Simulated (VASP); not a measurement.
# SiGe2 (P-3m1) in VASP: settings compared, part 2 of 2

VASP 6.6.1. Earlier steps stand in the parts before.

### 3 Single point, PBE

The input, INCAR:

```
PREC = Accurate
ENCUT = 520
EDIFF = 1E-6
ISMEAR = -1
SIGMA = 0.02
LREAL = False
LASPH = True
NELM = 80
ALGO = Normal
ISIF = 2
LWAVE = False
LCHARG = False
GGA = PE
NBANDS = 41
```

The input, KPOINTS:

```
Automatic mesh
0
Gamma
  12 12 4
```

The input, POSCAR:

```
SiGe2
1.0
    3.9537998196      0.0000000000      0.0000000000
   -1.9768999098      3.4240910852      0.0000000000
    0.0000000000      0.0000000000      9.6563533261
Si Ge
2 4
Direct
    0.3333333333      0.6666666667      0.7083000368
    0.6666666667      0.3333333333      0.2916999632
    0.0000000000      0.0000000000      0.3724908059
    0.6666666667      0.3333333333      0.0437517615
    0.0000000000      0.0000000000      0.6275091941
    0.3333333333      0.6666666667      0.9562482385
```

Potentials or basis: VASP PAW PBE potentials, release 64 (Si, Ge_d).

The run is started by

```bash
$ cat potpaw_PBE.64/Si/POTCAR potpaw_PBE.64/Ge_d/POTCAR > POTCAR
$ mpirun -np 1 vasp_std > vasp.out
```

OUTCAR:

```text
PREC = Accurate
   ENCUT = 520
   EDIFF = 1E-6
   ISMEAR = -1
   LREAL = False
   LASPH = True
   NELM = 80
   ISIF = 2
   GGA = PE

 ion  position               nearest neighbor table
   1  0.333  0.667  0.708-   6 2.39   5 2.41   5 2.41   5 2.41
   2  0.667  0.333  0.292-   4 2.39   3 2.41   3 2.41   3 2.41
   3  0.000  0.000  0.372-   2 2.41   2 2.41   2 2.41   5 2.46
   4  0.667  0.333  0.044-   2 2.39   6 2.43   6 2.43   6 2.43
   5  0.000  0.000  0.628-   1 2.41   1 2.41   1 2.41   3 2.46
   6  0.333  0.667  0.956-   1 2.39   4 2.43   4 2.43   4 2.43

  LATTYP: Found a hexagonal cell.
 ALAT       =     3.9537998196
 C/A-ratio  =     2.4422969717

  Lattice vectors:

 A1 = (   3.9537998196,   0.0000000000,   0.0000000000)
 A2 = (  -1.9768999098,   3.4240910852,   0.0000000000)
 A3 = (   0.0000000000,   0.0000000000,   9.6563533261)

Analysis of symmetry for initial positions (statically):
=====================================================================
 Subroutine PRICEL returns:
 Original cell was already a primitive cell.

 Routine SETGRP: Setting up the symmetry group for a
 hexagonal supercell.

 Subroutine GETGRP returns: Found 12 space group operations
 (whereof 12 operations were pure point group operations)
 out of a pool of 24 trial point group operations.

The static configuration has the point symmetry D_3d.

Analysis of symmetry for dynamics (positions and initial velocities):
=====================================================================
 Subroutine PRICEL returns:
 Original cell was already a primitive cell.

 Routine SETGRP: Setting up the symmetry group for a
 hexagonal supercell.

 Subroutine GETGRP returns: Found 12 space group operations
 (whereof 12 operations were pure point group operations)
[... 128 lines left out ...]
   IMIX   =      4    mixing-type and parameters
     AMIX     =   0.40;   BMIX     =  1.00
     AMIX_MAG =   1.60;   BMIX_MAG =  1.00
  volume/ion in A,a.u.               =      21.79       147.03
  Fermi-wavevector in a.u.,A,eV,Ry     =   1.290260  2.438237 22.650570  1.664770
  Thomas-Fermi vector in A             =   2.422102
   LORBIT       =      0    0 simple, 1 ext, 2 COOP (PROOUT), +10 PAW based schemes
   GGA     = PE    functional components
   LHFCALC =     F    Hartree Fock is set to
   AEXX    =    0.0000 exact exchange contribution
   IVDW    =     0    specifies the selected vdW correction
   LEPSILON=     F    determine dielectric tensor
   LRPA    =     F    only Hartree local field effects (RPA)
 non-spin polarized calculation
  energy-cutoff  :      520.00
  volume of cell :      130.73
 maximum number of plane-waves:      3558
 NGX is ok and might be reduce to    30
   NGX = 15   NGY = 15   NGZ = 35

 number of electron      64.0000068 magnetization

 Free energy of the ion-electron system (eV)
  ---------------------------------------------------
  ext. energy  EPLUGINS =         0.00000000
  ---------------------------------------------------
  free energy    TOTEN  =       -28.76723425 eV

  energy without entropy =      -28.76723424  energy(sigma->0) =      -28.76723424

 E-fermi :   5.5215     XC(G=0):  -9.7670

 val. band max:        5.2531253308   @ k =   0.0000   0.0000   0.0000
 cond. band min:       5.8107630913   @ k =   0.0000   0.4167   0.2500
 fundamental gap:      0.5576377605
 Fermi energy:         5.5215094967

 k-point     1 :       0.0000    0.0000    0.0000
  band No.  band energies     occupation
      1     -19.3744      2.00000
      2     -19.3620      2.00000
      3     -19.3620      2.00000
      4     -19.2867      2.00000
      5     -19.2867      2.00000
      6     -19.2837      2.00000
[... 1045 lines left out ...]
     40       9.6047      0.00000
     41       9.8052      0.00000

 [... further k-points ...]

------------------------ aborting loop because EDIFF is reached ----------------------------------------

  FORCE on cell =-STRESS in cart. coord.  units (eV):
  Direction    XX          YY          ZZ          XY          YZ          ZX
  --------------------------------------------------------------------------------------
  -------------------------------------------------------------------------------------
  Total        1.9319331      1.9319331      2.2312419      0.0000000      0.0000000      0.0000000
  in kB       23.6771561     23.6771561     27.3453888      0.0000000      0.0000000      0.0000000
  external PRESSURE =      24.8999003 kB  Pullay stress =       0.0000000 kB

 VOLUME and BASIS-vectors are now :
 -----------------------------------------------------------------------------
  energy-cutoff  :      520.00
  volume of cell :      130.73
      direct lattice vectors                 reciprocal lattice vectors
     3.953799820  0.000000000  0.000000000     0.252921252  0.146024153  0.000000000
    -1.976899910  3.424091085  0.000000000     0.000000000  0.292048306  0.000000000
     0.000000000  0.000000000  9.656353326     0.000000000  0.000000000  0.103558762

 POSITION                                       TOTAL-FORCE (eV/Angst)
 -----------------------------------------------------------------------------------
     -0.00000      2.28273      6.83960         0.000000     -0.000000     -0.002727
      1.97690      1.14136      2.81676        -0.000000      0.000000      0.002727
      0.00000      0.00000      3.59690        -0.000000      0.000000     -0.044648
      1.97690      1.14136      0.42248        -0.000000      0.000000      0.060524
      0.00000      0.00000      6.05945         0.000000      0.000000      0.044648
     -0.00000      2.28273      9.23387         0.000000     -0.000000     -0.060524
 -----------------------------------------------------------------------------------
    total drift:                                0.000000     -0.000000      0.000000

  FREE ENERGIE OF THE ION-ELECTRON SYSTEM (eV)
  ---------------------------------------------------
  free  energy   TOTEN  =       -28.7672342454 eV

  energy  without entropy=      -28.7672342381  energy(sigma->0) =      -28.76723424
```

OSZICAR:

```text
N       E                     dE             d eps       ncg     rms          rms(c)
DAV:   1     0.622214945464E+03    0.62221E+03   -0.30624E+04  6792   0.376E+03
DAV:   2     0.840125175231E+02   -0.53820E+03   -0.51369E+03  5658   0.885E+02
DAV:   3    -0.222321877808E+02   -0.10624E+03   -0.10332E+03  6500   0.212E+02
DAV:   4    -0.289238981567E+02   -0.66917E+01   -0.66459E+01  6721   0.612E+01
DAV:   5    -0.291012878297E+02   -0.17739E+00   -0.17717E+00  6537   0.109E+01    0.652E+00
DAV:   6    -0.288740910827E+02    0.22720E+00   -0.15683E-01  7320   0.275E+00    0.387E+00
DAV:   7    -0.287615231303E+02    0.11257E+00   -0.21008E-01  6322   0.263E+00    0.264E-01
DAV:   8    -0.287655298778E+02   -0.40067E-02   -0.21381E-02  6856   0.138E+00    0.163E-01
DAV:   9    -0.287669165826E+02   -0.13867E-02   -0.19122E-03  6494   0.269E-01    0.747E-02
DAV:  10    -0.287671527131E+02   -0.23613E-03   -0.17605E-04  6856   0.999E-02    0.340E-02
DAV:  11    -0.287672308633E+02   -0.78150E-04   -0.10524E-04  6373   0.706E-02    0.746E-03
DAV:  12    -0.287672335656E+02   -0.27023E-05   -0.59635E-06  6346   0.150E-02    0.250E-03
DAV:  13    -0.287672342454E+02   -0.67983E-06   -0.67980E-07  4361   0.617E-03
   1 F= -.28767234E+02 E0= -.28767234E+02  d E =-.733113E-08
```

It took 6 min on 1 thread of Oxide Virtual Turin-like, shared host; peak memory 0.39 GiB.

Results:

```
Free energy            : -28.7672 eV
Pressure               : 2.5 GPa
Largest force          : 0.061 eV/Å
Band gap on the k mesh : 0.56 eV, indirect (least direct gap 0.72 eV)
```

Forces in eV/Å, atoms in the order of the input:
```
Si   0.000  0.000 -0.003
Si   0.000  0.000  0.003
Ge   0.000  0.000 -0.045
Ge   0.000  0.000  0.061
Ge   0.000  0.000  0.045
Ge   0.000  0.000 -0.061
```

A k mesh can miss the band edges.

### 4 Single point, PBE

This run uses another cell than the first one, of 22.55 Å³/atom, 1.035 times its volume.

The input, INCAR:

```
  PREC = Accurate
  ENCUT = 520
  EDIFF = 1E-6
  ISMEAR = -1
  SIGMA = 0.02
  LREAL = False
  LASPH = True
  NELM = 100
  ALGO = Normal
  ISIF = 2
  LWAVE = False
  LCHARG = False
  GGA = PE
  NBANDS = 41
```

The input, KPOINTS:

```
regular mesh
0
Gamma
  12 12 4
```

The input, POSCAR:

```
SiGe2
1.0
    3.9955812225      0.0000000000      0.0000000000
   -1.9977906113      3.4602748415      0.0000000000
    0.0000000000      0.0000000000      9.7870390903
Si Ge
2 4
Direct
    0.3333333333      0.6666666667      0.7084969302
    0.6666666667      0.3333333333      0.2915030698
    0.0000000000      0.0000000000      0.3723696499
    0.6666666667      0.3333333333      0.0441125002
    0.0000000000      0.0000000000      0.6276303501
    0.3333333333      0.6666666667      0.9558874998
```

Potentials or basis: VASP PAW PBE potentials, release 64 (Si, Ge_d).

The run is started by

```bash
$ cat potpaw_PBE.64/Si/POTCAR potpaw_PBE.64/Ge_d/POTCAR > POTCAR
$ mpirun -np 1 vasp_std > vasp.out
```

OUTCAR:

```text
PREC = Accurate
   ENCUT = 520
   EDIFF = 1E-6
   ISMEAR = -1
   LREAL = False
   LASPH = True
   NELM = 100
   ISIF = 2
   GGA = PE

 ion  position               nearest neighbor table
   1  0.333  0.667  0.708-   6 2.42   5 2.44   5 2.44   5 2.44
   2  0.667  0.333  0.292-   4 2.42   3 2.44   3 2.44   3 2.44
   3  0.000  0.000  0.372-   2 2.44   2 2.44   2 2.44   5 2.50
   4  0.667  0.333  0.044-   2 2.42   6 2.46   6 2.46   6 2.46
   5  0.000  0.000  0.628-   1 2.44   1 2.44   1 2.44   3 2.50
   6  0.333  0.667  0.956-   1 2.42   4 2.46   4 2.46   4 2.46

  LATTYP: Found a hexagonal cell.
 ALAT       =     3.9955812225
 C/A-ratio  =     2.4494656835

  Lattice vectors:

 A1 = (   3.9955812225,   0.0000000000,   0.0000000000)
 A2 = (  -1.9977906113,   3.4602748415,   0.0000000000)
 A3 = (   0.0000000000,   0.0000000000,   9.7870390903)

Analysis of symmetry for initial positions (statically):
=====================================================================
 Subroutine PRICEL returns:
 Original cell was already a primitive cell.

 Routine SETGRP: Setting up the symmetry group for a
 hexagonal supercell.

 Subroutine GETGRP returns: Found 12 space group operations
 (whereof 12 operations were pure point group operations)
 out of a pool of 24 trial point group operations.

The static configuration has the point symmetry D_3d.

Analysis of symmetry for dynamics (positions and initial velocities):
=====================================================================
 Subroutine PRICEL returns:
 Original cell was already a primitive cell.

 Routine SETGRP: Setting up the symmetry group for a
 hexagonal supercell.

 Subroutine GETGRP returns: Found 12 space group operations
 (whereof 12 operations were pure point group operations)
[... 128 lines left out ...]
   IMIX   =      4    mixing-type and parameters
     AMIX     =   0.40;   BMIX     =  1.00
     AMIX_MAG =   1.60;   BMIX_MAG =  1.00
  volume/ion in A,a.u.               =      22.55       152.19
  Fermi-wavevector in a.u.,A,eV,Ry     =   1.275521  2.410385 22.136042  1.626953
  Thomas-Fermi vector in A             =   2.408228
   LORBIT       =      0    0 simple, 1 ext, 2 COOP (PROOUT), +10 PAW based schemes
   GGA     = PE    functional components
   LHFCALC =     F    Hartree Fock is set to
   AEXX    =    0.0000 exact exchange contribution
   IVDW    =     0    specifies the selected vdW correction
   LEPSILON=     F    determine dielectric tensor
   LRPA    =     F    only Hartree local field effects (RPA)
 non-spin polarized calculation
  energy-cutoff  :      520.00
  volume of cell :      135.31
 maximum number of plane-waves:      3679
 NGX is ok and might be reduce to    30
   NGX = 15   NGY = 15   NGZ = 37

 number of electron      64.0000047 magnetization

 Free energy of the ion-electron system (eV)
  ---------------------------------------------------
  ext. energy  EPLUGINS =         0.00000000
  ---------------------------------------------------
  free energy    TOTEN  =       -28.80215240 eV

  energy without entropy =      -28.80215236  energy(sigma->0) =      -28.80215238

 E-fermi :   5.1642     XC(G=0):  -9.6131

 val. band max:        4.9337482618   @ k =   0.0000   0.0000   0.0000
 cond. band min:       5.4035688177   @ k =   0.5000   0.0000   0.5000
 fundamental gap:      0.4698205559
 Fermi energy:         5.1642305379

 k-point     1 :       0.0000    0.0000    0.0000
  band No.  band energies     occupation
      1     -19.6761      2.00000
      2     -19.6493      2.00000
      3     -19.6493      2.00000
      4     -19.5975      2.00000
      5     -19.5975      2.00000
      6     -19.5768      2.00000
[... 1045 lines left out ...]
     40       9.2362      0.00000
     41       9.3202      0.00000

 [... further k-points ...]

------------------------ aborting loop because EDIFF is reached ----------------------------------------

  FORCE on cell =-STRESS in cart. coord.  units (eV):
  Direction    XX          YY          ZZ          XY          YZ          ZX
  --------------------------------------------------------------------------------------
  -------------------------------------------------------------------------------------
  Total       -0.0677798     -0.0677798     -0.0619399      0.0000000      0.0000000      0.0000000
  in kB       -0.8025440     -0.8025440     -0.7333968      0.0000000      0.0000000      0.0000000
  external PRESSURE =      -0.7794950 kB  Pullay stress =       0.0000000 kB

 VOLUME and BASIS-vectors are now :
 -----------------------------------------------------------------------------
  energy-cutoff  :      520.00
  volume of cell :      135.31
      direct lattice vectors                 reciprocal lattice vectors
     3.995581222  0.000000000  0.000000000     0.250276479  0.144497193  0.000000000
    -1.997790611  3.460274841  0.000000000     0.000000000  0.288994385  0.000000000
     0.000000000  0.000000000  9.787039090     0.000000000  0.000000000  0.102175948

 POSITION                                       TOTAL-FORCE (eV/Angst)
 -----------------------------------------------------------------------------------
     -0.00000      2.30685      6.93409         0.000000     -0.000000      0.000688
      1.99779      1.15342      2.85295        -0.000000      0.000000     -0.000688
      0.00000      0.00000      3.64440         0.000000     -0.000000     -0.004118
      1.99779      1.15342      0.43173        -0.000000      0.000000      0.004516
      0.00000      0.00000      6.14264        -0.000000      0.000000      0.004118
     -0.00000      2.30685      9.35531         0.000000     -0.000000     -0.004516
 -----------------------------------------------------------------------------------
    total drift:                                0.000000      0.000000      0.000000

  FREE ENERGIE OF THE ION-ELECTRON SYSTEM (eV)
  ---------------------------------------------------
  free  energy   TOTEN  =       -28.8021523964 eV

  energy  without entropy=      -28.8021523593  energy(sigma->0) =      -28.80215238
```

stdout:

```text
POSCAR found type information on POSCAR SiGe
 POSCAR found :  2 types and       6 ions
 scaLAPACK will be used
 LDA part: xc-table for (Slater+PW92), standard interpolation
 POSCAR, INCAR and KPOINTS ok, starting setup
 FFT: planning ... GRIDC
 FFT: planning ... GRID_SOFT
 FFT: planning ... GRID
 WAVECAR not read
 entering main loop
```

It took 3.9 min on 1 thread of Oxide Virtual Turin-like, shared host; peak memory 0.39 GiB.

Results:

- Free energy: -28.8022 eV
- Pressure: -0.1 GPa
- Largest force: 0.005 eV/Å
- Band gap on the k mesh: 0.47 eV, indirect (least direct gap 0.53 eV)

Forces in eV/Å, atoms in the order of the input:
```
Si   0.000  0.000  0.001
Si   0.000  0.000 -0.001
Ge   0.000  0.000 -0.004
Ge   0.000  0.000  0.005
Ge   0.000  0.000  0.004
Ge   0.000  0.000 -0.005
```

A k mesh can miss the band edges. PBE gaps usually lie below the measured ones, often by a third to a half.

### 5 Summary

| level | cell | k mesh | gap on the mesh (eV) | pressure (GPa) | largest force (eV/Å) |
| --- | --- | --- | --- | --- | --- |
| r2SCAN | a = 3.954, b = 3.954, c = 9.656 Å, angles 90.0, 90.0, 120.0°, 6 atoms | 6 × 6 × 2 | 0.89 | 0.0 | 0.02 |
| PBE | a = 3.954, b = 3.954, c = 9.656 Å, angles 90.0, 90.0, 120.0°, 6 atoms | 12 × 12 × 4 | 0.56 | 2.5 | 0.06 |
| PBE | a = 3.996, b = 3.996, c = 9.787 Å, angles 90.0, 90.0, 120.0°, 6 atoms | 12 × 12 × 4 | 0.47 | -0.1 | - |

Alike in all rows: task single point; potentials or basis VASP PAW PBE potentials, release 64 (Si, Ge_d); no spin polarisation; cutoff (eV) 520; smearing fermi-dirac 0.02 eV.

Caveats: the PAW data sets were made with another functional, which shifts forces and pressure a little (some runs).

Absolute energies hang on the potentials; compare differences alone.
